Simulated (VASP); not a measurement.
# Fe (Fd-3m) in VASP: further runs, part 3 of 3

VASP 6.6.1. The steps go on from the part before.

**4. Single point, PBE**

This run uses another cell than the first one, of 14.18 Å³/atom.

The input, INCAR:

```
PREC = Accurate
ENCUT = 520
EDIFF = 1E-6
ISMEAR = -1
SIGMA = 0.06122561905347299
LREAL = False
LASPH = True
NELM = 60
ALGO = Normal
ISIF = 2
LWAVE = False
LCHARG = False
GGA = PE
NBANDS = 15
```

The input, KPOINTS:

```
Automatic mesh
0
Gamma
  38 38 38
```

The input, POSCAR:

```
Fe
1.0
    0.0000000000      2.4203498288      2.4203498288
    2.4203498288      0.0000000000      2.4203498288
    2.4203498288      2.4203498288      0.0000000000
Fe
2
Direct
    0.0000000000      0.0000000000      0.0000000000
    0.2500000000      0.2500000000      0.2500000000
```

Potentials or basis: VASP PAW PBE potentials, release 64 (Fe).

The run is started by

```console
$ cat potpaw_PBE.64/Fe/POTCAR > POTCAR
$ mpirun -np 1 vasp_std > vasp.out
```

OUTCAR:

```text
PREC = Accurate
   ENCUT = 520
   EDIFF = 1E-6
   ISMEAR = -1
   LREAL = False
   LASPH = True
   NELM = 60
   ISIF = 2
   GGA = PE

 ion  position               nearest neighbor table
   1  0.000  0.000  0.000-   2 2.10   2 2.10   2 2.10   2 2.10
   2  0.250  0.250  0.250-   1 2.10   1 2.10   1 2.10   1 2.10

  LATTYP: Found a face centered cubic cell.
 ALAT       =     4.8406996576

  Lattice vectors:

 A1 = (   0.0000000000,   2.4203498288,   2.4203498288)
 A2 = (   2.4203498288,   0.0000000000,   2.4203498288)
 A3 = (   2.4203498288,   2.4203498288,   0.0000000000)

Analysis of symmetry for initial positions (statically):
=====================================================================
 Subroutine PRICEL returns:
 Original cell was already a primitive cell.

 Routine SETGRP: Setting up the symmetry group for a
 face centered cubic supercell.

 Subroutine GETGRP returns: Found 48 space group operations
 (whereof 24 operations were pure point group operations)
 out of a pool of 48 trial point group operations.

The static configuration has the point symmetry T_d .
 The point group associated with its full space group is O_h .

Analysis of symmetry for dynamics (positions and initial velocities):
=====================================================================
 Subroutine PRICEL returns:
 Original cell was already a primitive cell.

 Routine SETGRP: Setting up the symmetry group for a
 face centered cubic supercell.

 Subroutine GETGRP returns: Found 48 space group operations
 (whereof 24 operations were pure point group operations)
 out of a pool of 48 trial point group operations.

The dynamic configuration has the point symmetry T_d .
 The point group associated with its full space group is O_h .

 Subroutine INISYM returns: Found 48 space group operations
 (whereof 24 operations are pure point group operations),
 and found     1 'primitive' translations

----------------------------------------------------------------------------------------

[... 122 lines left out ...]
   LRPA    =     F    only Hartree local field effects (RPA)
 non-spin polarized calculation
  energy-cutoff  :      520.00
  volume of cell :       28.36
 maximum number of plane-waves:       779
 NGX is ok and might be reduce to    28
   NGX = 13   NGY = 13   NGZ = 13

 number of electron      16.0000010 magnetization

 Free energy of the ion-electron system (eV)
  ---------------------------------------------------
  ext. energy  EPLUGINS =         0.00000000
  ---------------------------------------------------
  free energy    TOTEN  =       -14.00738729 eV

  energy without entropy =      -13.97676288  energy(sigma->0) =      -13.99207508

 E-fermi :   3.7693     XC(G=0): -11.6186

 val. band max:        3.7685659240   @ k =   0.3684   0.0526   0.0263
 cond. band min:       3.7696502661   @ k =   0.2895   0.1579   0.0000
 fundamental gap:      0.0010843422
 Fermi energy:         3.7693207620

 k-point     1 :       0.0000    0.0000    0.0000
  band No.  band energies     occupation
      1      -2.9773      2.00000
      2       0.9555      2.00000
      3       0.9555      2.00000
      4       1.2775      2.00000
      5       1.2775      2.00000
      6       1.2775      2.00000
      7       3.3678      1.99717
      8       3.3678      1.99717
      9       3.3678      1.99717
     10       5.0387      0.00000
     11       5.0387      0.00000
     12      18.2582      0.00000
     13      18.2582      0.00000
     14      18.2582      0.00000
[... 401 lines left out ...]
      2       0.8045      2.00000
      3       0.9098      2.00000
      4       1.2911      2.00000
      5       1.3897      2.00000
      6       1.4699      2.00000
      7       3.2290      1.99971
      8       3.3548      1.99771
      9       3.3781      1.99665
     10       5.0114      0.00000
     11       5.0615      0.00000
     12      15.3659      0.00000
     13      16.7193      0.00000
     14      17.4948      0.00000
     15      18.8580      0.00000

 [... further k-points ...]

------------------------ aborting loop because EDIFF is reached ----------------------------------------

  FORCE on cell =-STRESS in cart. coord.  units (eV):
  Direction    XX          YY          ZZ          XY          YZ          ZX
  --------------------------------------------------------------------------------------
  -------------------------------------------------------------------------------------
  Total        0.2939242      0.2939242      0.2939242      0.0000000      0.0000000      0.0000000
  in kB       16.6066285     16.6066285     16.6066285      0.0000000      0.0000000      0.0000000
  external PRESSURE =      16.6066285 kB  Pullay stress =       0.0000000 kB

 VOLUME and BASIS-vectors are now :
 -----------------------------------------------------------------------------
  energy-cutoff  :      520.00
  volume of cell :       28.36
      direct lattice vectors                 reciprocal lattice vectors
     0.000000000  2.420349829  2.420349829    -0.206581707  0.206581707  0.206581707
     2.420349829  0.000000000  2.420349829     0.206581707 -0.206581707  0.206581707
     2.420349829  2.420349829  0.000000000     0.206581707  0.206581707 -0.206581707

 POSITION                                       TOTAL-FORCE (eV/Angst)
 -----------------------------------------------------------------------------------
      0.00000      0.00000      0.00000         0.000000     -0.000000     -0.000000
      1.21017      1.21017      1.21017        -0.000000      0.000000      0.000000
 -----------------------------------------------------------------------------------
    total drift:                                0.000000      0.000000      0.000000

  FREE ENERGIE OF THE ION-ELECTRON SYSTEM (eV)
  ---------------------------------------------------
  free  energy   TOTEN  =       -14.0073872911 eV

  energy  without entropy=      -13.9767628753  energy(sigma->0) =      -13.99207508
```

OSZICAR:

```text
N       E                     dE             d eps       ncg     rms          rms(c)
DAV:   1     0.871084539013E+02    0.87108E+02   -0.72868E+03 43584   0.131E+03
DAV:   2    -0.132494922413E+02   -0.10036E+03   -0.87374E+02 43200   0.236E+02
DAV:   3    -0.155790080892E+02   -0.23295E+01   -0.22346E+01 50410   0.545E+01
DAV:   4    -0.155962722715E+02   -0.17264E-01   -0.17262E-01 49129   0.408E+00
DAV:   5    -0.155965432758E+02   -0.27100E-03   -0.27100E-03 51243   0.501E-01    0.119E+01
DAV:   6    -0.143116213759E+02    0.12849E+01   -0.91681E+00 51229   0.586E+01    0.316E+00
DAV:   7    -0.140285740373E+02    0.28305E+00   -0.10895E+00 52993   0.201E+01    0.142E+00
DAV:   8    -0.140093463085E+02    0.19228E-01   -0.12017E-02 57137   0.171E+00    0.463E-01
DAV:   9    -0.140074230361E+02    0.19233E-02   -0.18474E-03 58582   0.498E-01    0.573E-02
DAV:  10    -0.140073903494E+02    0.32687E-04   -0.54463E-05 50840   0.129E-01    0.133E-02
DAV:  11    -0.140073871247E+02    0.32246E-05   -0.31979E-06 44922   0.200E-02    0.145E-03
DAV:  12    -0.140073872911E+02   -0.16640E-06   -0.47719E-08 22993   0.302E-03
   1 F= -.14007387E+02 E0= -.13992075E+02  d E =-.306244E-01
```

stdout:

```text
POSCAR found type information on POSCAR Fe
 POSCAR found :  1 types and       2 ions
 scaLAPACK will be used
 LDA part: xc-table for (Slater+PW92), standard interpolation
 POSCAR, INCAR and KPOINTS ok, starting setup
 FFT: planning ... GRIDC
 FFT: planning ... GRID_SOFT
 FFT: planning ... GRID
 WAVECAR not read
 entering main loop
```

Run time: 4.4 min. Hardware: 1 thread of Intel Xeon 6975P-C (Granite Rapids), shared host; peak memory 0.6 GiB.

Results:

- Free energy: -14.0074 eV
- Pressure: 1.7 GPa
- Band gap on the k mesh: zero (bands 8 and 9 overlap by 0.79 eV)

Caveat: the run has no spin polarisation. Spin polarisation is off, so any magnetic state and its effect on volume and gap are missing.

**5. Single point, PBE**

This run uses another cell than the first one, of 14.47 Å³/atom.

The input, INCAR:

```
PREC = Accurate
ENCUT = 520
EDIFF = 1E-6
ISMEAR = -1
SIGMA = 0.06122561905347299
LREAL = F
LASPH = T
NELM = 80
ALGO = Normal
ISIF = 2
LWAVE = F
LCHARG = F
GGA = PE
NBANDS = 15
```

The input, KPOINTS:

```
regular mesh
0
Gamma
  38 38 38
```

The input, POSCAR:

```
Fe
1.0
    0.0000000000      2.4367040399      2.4367040399
    2.4367040399      0.0000000000      2.4367040399
    2.4367040399      2.4367040399      0.0000000000
Fe
2
Direct
    0.0000000000      0.0000000000      0.0000000000
    0.2500000000      0.2500000000      0.2500000000
```

The run is started by

```console
$ cat potpaw_PBE.64/Fe/POTCAR > POTCAR
$ mpirun -np 1 vasp_std > vasp.out
```

It took 4.4 min on 1 thread of Intel Xeon 6975P-C (Granite Rapids), shared host; peak memory 0.61 GiB.

The run converged. Its results:

```yaml
Free_energy: -14.0077 eV
Pressure: -1.4 GPa
Band_gap_on_the_k_mesh: zero (bands 8 and 9 overlap by 0.77 eV)
```

Levels at points of the mesh, in eV from the Fermi level:
```tsv
k point	band 4	band 5	band 6	band 7	band 8	band 9	band 10	band 11	band 12	band 13
(0.00, 0.00, 0.00)	-2.44	-2.44	-2.44	-0.39	-0.39	-0.39	1.23	1.23	14.28	14.28
(0.50, 0.00, 0.00)	-2.59	-2.45	-2.45	-1.07	0.17	0.17	0.98	0.98	2.48	10.74
(0.50, 0.50, 0.00)	-2.37	-1.37	-1.37	-0.73	-0.73	1.18	1.18	2.73	2.73	5.43
```

Caveat: the run has no spin polarisation.

**6. Single point, PBE**

This run uses another cell than the first one, of 14.76 Å³/atom.

The input, INCAR:

```
PREC     = Accurate       # precision mode
ENCUT    = 520            # plane-wave cutoff, eV
EDIFF    = 1E-6           # SCF threshold, eV
ISMEAR   = -1             # smearing method
SIGMA    = 0.06122561905347299 # smearing width, eV
LREAL    = F              # projectors in reciprocal space
LASPH    = T              # aspherical terms in the spheres
NELM     = 80             # most SCF steps
ALGO     = Normal         # electronic algorithm
ISIF     = 2              # what is computed and relaxed
LWAVE    = F              # write WAVECAR
LCHARG   = T              # write CHGCAR
GGA      = PE             # functional
LELF     = T              # ELF
LVHAR    = T            
NBANDS   = 15             # bands
```

The input, KPOINTS:

```
Automatic mesh
0
Gamma
  38 38 38
```

The input, POSCAR:

```
Fe
1.0
    0.0000000000      2.4528416231      2.4528416231
    2.4528416231      0.0000000000      2.4528416231
    2.4528416231      2.4528416231      0.0000000000
Fe
2
Direct
    0.0000000000      0.0000000000      0.0000000000
    0.2500000000      0.2500000000      0.2500000000
```

Potentials or basis: VASP PAW PBE potentials, release 64 (Fe).

The run is started by

```console
$ cat potpaw_PBE.64/Fe/POTCAR > POTCAR
$ mpirun -np 1 vasp_std > vasp.out
```

OUTCAR:

```text
PREC = Accurate
   ENCUT = 520
   EDIFF = 1E-6
   ISMEAR = -1
   LREAL = F
   LASPH = T
   NELM = 80
   ISIF = 2
   GGA = PE

 ion  position               nearest neighbor table
   1  0.000  0.000  0.000-   2 2.12   2 2.12   2 2.12   2 2.12
   2  0.250  0.250  0.250-   1 2.12   1 2.12   1 2.12   1 2.12

  LATTYP: Found a face centered cubic cell.
 ALAT       =     4.9056832462

  Lattice vectors:

[... 617 lines left out ...]
     15      18.2170      0.00000

 [... further k-points ...]

------------------------ aborting loop because EDIFF is reached ----------------------------------------

  FORCE on cell =-STRESS in cart. coord.  units (eV):
  Direction    XX          YY          ZZ          XY          YZ          ZX
  --------------------------------------------------------------------------------------
  -------------------------------------------------------------------------------------
  Total       -0.7690155     -0.7690155     -0.7690155      0.0000000      0.0000000      0.0000000
  in kB      -41.7452586    -41.7452586    -41.7452586      0.0000000      0.0000000      0.0000000
  external PRESSURE =     -41.7452586 kB  Pullay stress =       0.0000000 kB

 VOLUME and BASIS-vectors are now :
 -----------------------------------------------------------------------------
  energy-cutoff  :      520.00
  volume of cell :       29.51
      direct lattice vectors                 reciprocal lattice vectors
     0.000000000  2.452841623  2.452841623    -0.203845204  0.203845204  0.203845204
     2.452841623  0.000000000  2.452841623     0.203845204 -0.203845204  0.203845204
     2.452841623  2.452841623  0.000000000     0.203845204  0.203845204 -0.203845204

 POSITION                                       TOTAL-FORCE (eV/Angst)
 -----------------------------------------------------------------------------------
      0.00000      0.00000      0.00000        -0.000000     -0.000000     -0.000000
      1.22642      1.22642      1.22642         0.000000      0.000000      0.000000
 -----------------------------------------------------------------------------------
    total drift:                                0.000000      0.000000      0.000000

  FREE ENERGIE OF THE ION-ELECTRON SYSTEM (eV)
  ---------------------------------------------------
  free  energy   TOTEN  =       -13.9974642639 eV

  energy  without entropy=      -13.9651363094  energy(sigma->0) =      -13.98130029
```

stdout:

```text
POSCAR found type information on POSCAR Fe
 POSCAR found :  1 types and       2 ions
 scaLAPACK will be used
 LDA part: xc-table for (Slater+PW92), standard interpolation
 POSCAR, INCAR and KPOINTS ok, starting setup
 FFT: planning ... GRIDC
 FFT: planning ... GRID_SOFT
 FFT: planning ... GRID
 WAVECAR not read
 entering main loop
```

Wall time 20 min (1 thread of Oxide Virtual Turin-like, shared host); peak memory 0.59 GiB.

What came out:

```yaml
Free_energy: -13.9975 eV
Pressure: -4.2 GPa
Band_gap_on_the_k_mesh: zero (bands 8 and 9 overlap by 0.74 eV)
```

Levels at points of the mesh, in eV from the Fermi level:
| k point | band 4 | band 5 | band 6 | band 7 | band 8 | band 9 | band 10 | band 11 | band 12 | band 13 |
| --- | --- | --- | --- | --- | --- | --- | --- | --- | --- | --- |
| (0.00, 0.00, 0.00) | -2.38 | -2.38 | -2.38 | -0.38 | -0.38 | -0.38 | 1.19 | 1.19 | 14.08 | 14.08 |
| (0.50, 0.00, 0.00) | -2.52 | -2.40 | -2.40 | -1.05 | 0.17 | 0.17 | 0.95 | 0.95 | 2.41 | 10.56 |
| (0.50, 0.50, 0.00) | -2.32 | -1.37 | -1.37 | -0.71 | -0.71 | 1.15 | 1.15 | 2.68 | 2.68 | 5.37 |

Caveat: the cell stands under tension; the run has no spin polarisation. Spin polarisation is off, so any magnetic state and its effect on volume and gap are missing.

**7. Summary**

```csv
cell,gap on the mesh (eV),pressure (GPa)
"a = 3.514 Å, angles 60.0°, 2 atoms",none,-8.9
"a = 3.491 Å, angles 60.0°, 2 atoms",none,-6.6
"a = 3.423 Å, angles 60.0°, 2 atoms",none,1.7
"a = 3.446 Å, angles 60.0°, 2 atoms",none,-1.4
"a = 3.469 Å, angles 60.0°, 2 atoms",none,-4.2
```

Alike in all rows: task single point; level PBE; potentials or basis VASP PAW PBE potentials, release 64 (Fe); no spin polarisation; k mesh 38 × 38 × 38; cutoff (eV) 520; smearing fermi-dirac 0.0612256 eV.

Caveats: the run has no spin polarisation; the cell stands under tension (at least some runs).

Absolute energies hang on the potentials; compare differences alone.
